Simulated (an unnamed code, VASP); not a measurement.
**TiB in VASP and in the unnamed code**

POSCAR

```
TiB
1.0
    0.0000000000      2.0484750000      2.2060500000
    2.0484750000      0.0000000000      2.2060500000
    2.0484750000      2.0484750000      0.0000000000
Ti B
1 1
Direct
    0.7500000000      0.7500000000      0.7500000000
    0.0000000000      0.0000000000      0.0000000000
```

File INCAR.step1:

```
SYSTEM = TiB
  PREC = Accurate
  ENCUT = 520
  ISMEAR = 0
  SIGMA = 0.15
  LREAL = .False.
  LASPH = .True.
  NELM = 80
  NBANDS = 14
  GGA = PE
  ALGO = Normal
  EDIFF = 1E-4
  LWAVE = .True.
  LCHARG = .False.
```

Contents of INCAR.step2:

```
SYSTEM = TiB
  PREC = Accurate
  ENCUT = 520
  EDIFF = 1E-7
  ISMEAR = 0
  SIGMA = 0.15
  LREAL = .False.
  LASPH = .True.
  NELM = 80
  ALGO = Normal
  ISIF = 2
  LWAVE = .False.
  LCHARG = .False.
  METAGGA = R2SCAN
  LMIXTAU = .True.
  NBANDS = 14
  ISTART = 1
```

The input KPOINTS:

```
Automatic mesh
0
Gamma
  20 20 20
  0 0 0
```

Input for the unnamed code:

```yaml
crystal:
  lattice:
    - [0.0, 2.048475, 2.20605]
    - [2.048475, 0.0, 2.20605]
    - [2.048475, 2.048475, 0.0]
  atoms:
    - { symbol: Ti, position: [0.75, 0.75, 0.75] }
    - { symbol: B, position: [0.0, 0.0, 0.0] }
basis:
  ecutwfc: 500
kpoints:
  mp_grid: { grid: [20, 20, 20] }
hamiltonian:
  xc: r2scan
scf:
  occupations: { method: gaussian, width: 0.15 }
output:
  forces: true
  stress: true
  eigenvalues: true
  write_density: true
  write_potential: true
  elf: true
  volumetric_format: npy
```

Change from the starting cell: strain -0.025 along x and y, +0.050 along z, atoms carried along.

Alike in both runs: task single point; functional r2SCAN; k mesh 20 × 20 × 20; occupations gaussian, width 0.15 eV; no spin polarisation.

```csv
,VASP,unnamed code
version,VASP 6.6.1,unnamed code
potentials or method,"VASP PAW PBE potentials, release 64 (Ti_sv, B)","scalar-relativistic, plane waves, PAW"
plane-wave cutoff (eV),520,500
valence electrons in the cell,15,15
```

```tsv
	VASP	unnamed code	unnamed code less VASP
gap on the k mesh at the Fermi level (eV)	none	none	-
pressure (GPa)	122.1	121.2	-0.98
traceless stress, the component that is largest in VASP (GPa)	9.66	9.62	-0.039
```

VASP's potentials were made for PBE, not for r2SCAN. A gap of «none» marks a metal or a gap that the smearing closes. Both programs put the cell under a high pressure, so it lies far from rest at this level. The functional is the same, so the differences come from potentials, cutoffs and numerics.

Noted on VASP's run: the cell as given lies far from equilibrium.

Time and hardware:

|  | VASP | unnamed code |
| --- | --- | --- |
| wall time | not given | 19 s |
| run on | 1 core | 1 thread |
| processor | AMD EPYC 7R13 | Intel Xeon 6975P-C (Granite Rapids) |
| launch command | `mpirun -np 1 vasp_std > vasp.out` | `dft run input.yaml --threads 1 --pin off --max-ram 2560MiB --backend cpu --events-out ev --progress --plain --runs-dir out` |

Each run was timed once on a host shared with other jobs, which can slow it. A run may also have computed things that aren't shown. The unnamed code was a development build. These times show the scale of the cost.
